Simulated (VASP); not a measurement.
ZnSe, 2 atoms in the cell. The cell holds a slab with vacuum, 2 atoms: a = 4.268 Å, b = 4.268 Å, c = 28.000 Å, α = 90.00°, β = 90.00°, γ = 120.00°. 

```yaml
Program: VASP 6.6.1
Task: single point
Functional: PBE
Dispersion: D3(BJ)
Potentials_or_basis: VASP PAW PBE potentials, release 64 (Zn, Se)
Cutoff: 400 eV
k_mesh: 9 × 9 × 1
Occupations: gaussian, width 0.02 eV
Spin: no spin polarisation
Dipole_correction: yes
Further_INCAR_settings: ALGO = Normal; EDIFF = 1e-06; NBANDS = 16; NELMDL = -8
```

Potentials or basis: VASP PAW PBE potentials, release 64 (Zn, Se).

The run is started by

```bash
$ cat potpaw_PBE.64/Zn/POTCAR potpaw_PBE.64/Se/POTCAR > POTCAR
$ mpirun -np 1 vasp_std > vasp.out
```

Hardware: 1 thread of Intel Xeon 8259CL, on a shared host.

Question: How long does it take, and how much memory?

Answer: Wall time 2.5 min on 1 thread of Intel Xeon 8259CL, with other jobs on the host, peak memory 0.41 GiB. Counts: scf iterations 25, k points 12.
